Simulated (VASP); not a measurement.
# Ti18H (a cell with a defect) in VASP: a series of runs, part 2 of 2

VASP 6.6.1.

## 3. Single point, PBEsol

The input, INCAR:

```
  PREC = Accurate
  ENCUT = 450
  EDIFF = 1E-6
  ISMEAR = 0
  SIGMA = 0.1
  LREAL = F
  LASPH = T
  NELM = 120
  ALGO = Normal
  ISIF = 2
  LWAVE = F
  LCHARG = F
  GGA = PS
  NBANDS = 124
  GGA_COMPAT = F
  KPAR = 8
```

The input, KPOINTS:

```
Automatic mesh
0
Gamma
  4 4 4
  0.5 0.5 0.5
```

The input, POSCAR:

```
Ti18H
1.0
    4.3506528002     -2.5118505654     -4.5909904469
   -4.3506528002     -2.5118505654     -4.5909904469
    0.0000000000      5.0237011307     -4.5909904469
Ti H
18 1
Direct
    0.1387673854      0.4719985272      0.1386588662
    0.8120542829      0.4648827044      0.4787203361
    0.4720143493      0.1387639001      0.1386857365
    0.4719976808      0.4720087136      0.8054396331
    0.1408301274      0.1408351841      0.4715828252
    0.8120728384      0.8120553698      0.1315369567
    0.8049130280      0.1408214232      0.8074874501
    0.4648616492      0.8120497769      0.4787352243
    0.1408337846      0.8049111386      0.8075068191
    0.1928266933      0.1928347380      0.8594953744
    0.8612402767      0.1930594006      0.1951026176
    0.5284605334      0.8612361113      0.8597114339
    0.5284488938      0.1930576164      0.5279001410
    0.1930526653      0.8612360698      0.1951194408
    0.8612325538      0.5284526087      0.8597124608
    0.8656278699      0.8656414311      0.5322923683
    0.5233222683      0.5233277847      0.1899905075
    0.1930508650      0.5284570826      0.5278936938
    0.6600508566      0.6600690148      0.3267184497
```

Potentials or basis: VASP PAW PBE potentials, release 64 (Ti_sv, H).

Command:

```bash
$ cat potpaw_PBE.64/Ti_sv/POTCAR potpaw_PBE.64/H/POTCAR > POTCAR
$ mpirun -np 8 vasp_std > vasp.out
```

OUTCAR:

```text
PREC = Accurate
   ENCUT = 450
   EDIFF = 1E-6
   ISMEAR = 0
   LREAL = F
   LASPH = T
   NELM = 120
   ISIF = 2
   GGA = PS

 ion  position               nearest neighbor table
   1  0.139  0.472  0.139-  17 2.79  18 2.84  14 2.84  11 2.85  15 2.85  10 2.86   9 2.89   5 2.89
                             4 2.90   3 2.90   6 2.90   2 2.90
   2  0.812  0.465  0.479-  19 1.81  15 2.79  18 2.79   5 2.84   7 2.84  13 2.85  11 2.85   1 2.90
                             4 2.90  16 2.91
   3  0.472  0.139  0.139-  17 2.79  13 2.84  11 2.84  14 2.85  12 2.85  10 2.86   5 2.89   7 2.89
                             1 2.90   4 2.90   8 2.90   6 2.90
   4  0.472  0.472  0.805-  17 2.79  12 2.84  15 2.84  13 2.85  18 2.85  10 2.86   9 2.89   7 2.89
                             1 2.90   3 2.90   8 2.90   2 2.90
   5  0.141  0.141  0.472-  16 2.81  10 2.82  13 2.83  18 2.83   8 2.84   2 2.84  14 2.85  11 2.85
                             3 2.89   1 2.89
   6  0.812  0.812  0.132-  19 1.81  14 2.79  11 2.79   9 2.84   7 2.84  15 2.85  12 2.85   1 2.90
                             3 2.90  16 2.91
   7  0.805  0.141  0.807-  16 2.81  10 2.82  11 2.83  15 2.83   6 2.84   2 2.84  12 2.85  13 2.85
                             3 2.89   4 2.89
   8  0.465  0.812  0.479-  19 1.81  12 2.79  13 2.79   9 2.84   5 2.84  18 2.85  14 2.85   4 2.90
                             3 2.90  16 2.91
   9  0.141  0.805  0.808-  16 2.81  10 2.82  14 2.83  12 2.83   6 2.84   8 2.84  15 2.85  18 2.85
[... 4 lines left out ...]
                            13 2.90  10 2.90  17 2.91  15 2.92
  12  0.528  0.861  0.860-   8 2.79   9 2.83   4 2.84   3 2.85   6 2.85   7 2.85  13 2.89  16 2.89
                            15 2.90  10 2.90  17 2.91  14 2.92
  13  0.528  0.193  0.528-   8 2.79   5 2.83   3 2.84   4 2.85   2 2.85   7 2.85  12 2.89  16 2.89
                            11 2.90  10 2.90  17 2.91  18 2.92
  14  0.193  0.861  0.195-   6 2.79   9 2.83   1 2.84   3 2.85   8 2.85   5 2.85  11 2.89  16 2.89
                            18 2.90  10 2.90  17 2.91  12 2.92
  15  0.861  0.528  0.860-   2 2.79   7 2.83   4 2.84   1 2.85   6 2.85   9 2.85  18 2.89  16 2.89
                            12 2.90  10 2.90  17 2.91  11 2.92
  16  0.866  0.866  0.532-   7 2.81   5 2.81   9 2.81  12 2.89  13 2.89  14 2.89  18 2.89  11 2.89
                            15 2.89   6 2.91   2 2.91   8 2.91
  17  0.523  0.523  0.190-  19 1.88   4 2.79   3 2.79   1 2.79  18 2.91  14 2.91  13 2.91  11 2.91
                            12 2.91  15 2.91
  18  0.193  0.528  0.528-   2 2.79   5 2.83   1 2.84   4 2.85   8 2.85   9 2.85  15 2.89  16 2.89
                            14 2.90  10 2.90  17 2.91  13 2.92
  19  0.660  0.660  0.327-   8 1.81   6 1.81   2 1.81  17 1.88

  LATTYP: Found a trigonal (rhomboedric) cell.
 ALAT       =     6.8054953041
 COS(alpha) =     0.1826287257

  Lattice vectors:

 A1 = (   4.3506528002,  -2.5118505654,  -4.5909904469)
 A2 = (  -4.3506528002,  -2.5118505654,  -4.5909904469)
 A3 = (   0.0000000000,   5.0237011307,  -4.5909904469)

Analysis of symmetry for initial positions (statically):
=====================================================================
 Subroutine PRICEL returns:
 Original cell was already a primitive cell.

 Routine SETGRP: Setting up the symmetry group for a
 trigonal (rhombohedral) supercell.

 Subroutine GETGRP returns: Found  1 space group operations
 (whereof  1 operations were pure point group operations)
 out of a pool of 12 trial point group operations.

The static configuration has the point symmetry C_1 .

Analysis of symmetry for dynamics (positions and initial velocities):
=====================================================================
 Subroutine PRICEL returns:
 Original cell was already a primitive cell.

 Routine SETGRP: Setting up the symmetry group for a
 trigonal (rhombohedral) supercell.

[... 127 lines left out ...]
   NGXF,Y,Z  is equivalent  to a cutoff of  23.45, 23.45, 23.45 a.u.
 SYSTEM =  unknown system
   PREC   = accura    normal or accurate (medium, high low for compatibility)
   ISTART =      0    job   : 0-new  1-cont  2-samecut
   ICHARG =      2    charge: 1-file 2-atom 10-const
   ISPIN  =      1    spin polarized calculation?
   LNONCOLLINEAR =      F non collinear calculations
   LSORBIT =      F    spin-orbit coupling
   LASPH  =      T    aspherical Exc in radial PAW
   ENCUT  =  450.0 eV  33.07 Ry    5.75 a.u.  11.77 11.77 11.77*2*pi/ulx,y,z
   NELM   =    120;   NELMIN=  2; NELMDL= -5     # of ELM steps
   EDIFF  = 0.1E-05   stopping-criterion for ELM
   LREAL  =      F    real-space projection
   EDIFFG = 0.1E-04   stopping-criterion for IOM
   NSW    =      0    number of steps for IOM
   IBRION =     -1    ionic relax: 0-MD 1-quasi-New 2-CG
   NFREE  =      0    steps in history (QN), initial steepest desc. (CG)
   ISIF   =      2    stress and relaxation
   ISYM   =      2    0-nonsym 1-usesym 2-fastsym
   POTIM  = 0.5000    time-step for ionic-motion
   TEBEG  =    0.0;   TEEND  =   0.0 temperature during run
   PSTRESS=    0.0 pullay stress
   NELECT =     217.0000    total number of electrons
   NUPDOWN=      -1.0000    fix difference up-down
   EMIN   =  10.00;   EMAX   =-10.00  energy-range for DOS
   EFERMI =   0.00;   METHOD = LEGACY
   ISMEAR =     0;   SIGMA  =   0.10  broadening in eV -4-tet -1-fermi 0-gaus
   EFERMI_NEDOS =   21; number of points for ismear=-14 and -15
   IALGO  =     38    algorithm
   IMIX   =      4    mixing-type and parameters
     AMIX     =   0.40;   BMIX     =  1.00
     AMIX_MAG =   1.60;   BMIX_MAG =  1.00
  volume/ion in A,a.u.               =      15.84       106.92
  Fermi-wavevector in a.u.,A,eV,Ry     =   1.467888  2.773905 29.316390  2.154694
  Thomas-Fermi vector in A             =   2.583451
   LORBIT       =      0    0 simple, 1 ext, 2 COOP (PROOUT), +10 PAW based schemes
   GGA     = PS    functional components
   LHFCALC =     F    Hartree Fock is set to
   AEXX    =    0.0000 exact exchange contribution
   IVDW    =     0    specifies the selected vdW correction
   LEPSILON=     F    determine dielectric tensor
   LRPA    =     F    only Hartree local field effects (RPA)
 non-spin polarized calculation
 Gauss-broadening in eV      SIGMA  =   0.10
  energy-cutoff  :      450.00
  volume of cell :      301.03
 maximum number of plane-waves:      6550
   NGX = 23   NGY = 23   NGZ = 23

 number of electron     216.9999969 magnetization

 Free energy of the ion-electron system (eV)
  ---------------------------------------------------
  ext. energy  EPLUGINS =         0.00000000
  ---------------------------------------------------
  free energy    TOTEN  =      -153.84622574 eV

  energy without entropy =     -153.73310438  energy(sigma->0) =     -153.78966506

 E-fermi :   8.6727     XC(G=0): -11.8520

 val. band max:        8.6166155846   @ k =  -0.3750  -0.3750   0.1250
 cond. band min:       8.6859988692   @ k =   0.3750  -0.1250   0.3750
 fundamental gap:      0.0693832845
 Fermi energy:         8.6726887980

 k-point     1 :       0.1250    0.1250    0.1250
  band No.  band energies     occupation
      1     -47.9005      2.00000
      2     -47.8126      2.00000
      3     -47.8055      2.00000
      4     -47.8054      2.00000
      5     -47.7884      2.00000
      6     -47.7803      2.00000
[... 2941 lines left out ...]
    119       9.2333      0.00000
    120       9.3195      0.00000

 [... further k-points ...]

 [bands above 120 left out]

------------------------ aborting loop because EDIFF is reached ----------------------------------------

  FORCE on cell =-STRESS in cart. coord.  units (eV):
  Direction    XX          YY          ZZ          XY          YZ          ZX
  --------------------------------------------------------------------------------------
  -------------------------------------------------------------------------------------
  Total        1.1829771      1.1859157      1.9133286     -0.0013667      0.0001205      0.0001685
  in kB        6.2962366      6.3118773     10.1834348     -0.0072740      0.0006413      0.0008969
  external PRESSURE =       7.5971829 kB  Pullay stress =       0.0000000 kB

 VOLUME and BASIS-vectors are now :
 -----------------------------------------------------------------------------
  energy-cutoff  :      450.00
  volume of cell :      301.03
      direct lattice vectors                 reciprocal lattice vectors
     4.350652800 -2.511850565 -4.590990447     0.114925282 -0.066352143 -0.072605974
    -4.350652800 -2.511850565 -4.590990447    -0.114925282 -0.066352143 -0.072605974
     0.000000000  5.023701131 -4.590990447     0.000000000  0.132704285 -0.072605974

 POSITION                                       TOTAL-FORCE (eV/Angst)
 -----------------------------------------------------------------------------------
     -1.44977     -0.83757     -3.44060         0.002672     -0.001472     -0.005084
      1.51042     -0.80253     -8.06021         0.014220      0.008179     -0.009538
      1.44986     -0.83747     -3.44078        -0.002901     -0.001902     -0.004206
     -0.00005      1.67509     -8.03169         0.000406      0.003272     -0.004620
     -0.00002      1.66159     -3.45815         0.000055      0.000177      0.001256
      0.00008     -3.41876     -8.06024        -0.000240     -0.016083     -0.009428
[... 11 lines left out ...]
     -1.45924      0.83966     -5.73599        -0.000956      0.000527      0.000368
     -0.00008     -1.67461     -7.56062         0.000156      0.000034      0.011101
 -----------------------------------------------------------------------------------
    total drift:                                0.000024     -0.000092      0.000025

  FREE ENERGIE OF THE ION-ELECTRON SYSTEM (eV)
  ---------------------------------------------------
  free  energy   TOTEN  =      -153.8462257402 eV

  energy  without entropy=     -153.7331043761  energy(sigma->0) =     -153.78966506
```

It took 6.1 min on 8 MPI ranks of Intel Xeon Platinum 8375C at 2.90GHz (Ice Lake), shared host; peak memory 0.75 GiB.

What came out:

```
Free energy            : -153.8462 eV
Pressure               : 0.8 GPa
Largest force          : 0.019 eV/Å
Band gap on the k mesh : zero (an odd number of electrons rules out a gap without spin polarisation)
```

Forces in eV/Å, atoms in the order of the input:
```
Ti   0.003 -0.001 -0.005
Ti   0.014  0.008 -0.010
Ti  -0.003 -0.002 -0.004
Ti   0.000  0.003 -0.005
Ti   0.000  0.000  0.001
Ti   0.000 -0.016 -0.009
Ti   0.000  0.000  0.001
Ti  -0.014  0.008 -0.010
Ti   0.000  0.000  0.001
Ti   0.000  0.000  0.003
Ti   0.001  0.001  0.000
Ti   0.000  0.000  0.000
Ti   0.001  0.000  0.000
Ti  -0.001  0.000  0.000
Ti   0.000 -0.001  0.000
Ti   0.000  0.000  0.006
Ti   0.000  0.000  0.017
Ti  -0.001  0.001  0.000
H    0.000  0.000  0.011
```

Levels at points of the mesh, in eV from the Fermi level:
| k point | band 105 | band 106 | band 107 | band 108 | band 109 | band 110 |
| --- | --- | --- | --- | --- | --- | --- |
| (0.12, 0.12, 0.12) | -0.58 | -0.58 | 0.07 | 0.08 | 0.14 | 0.14 |

Caveat: the PAW data sets were made with another functional, which shifts forces and pressure a little.

The gap in the log of VASP goes by the Fermi energy; the results here count the filled bands.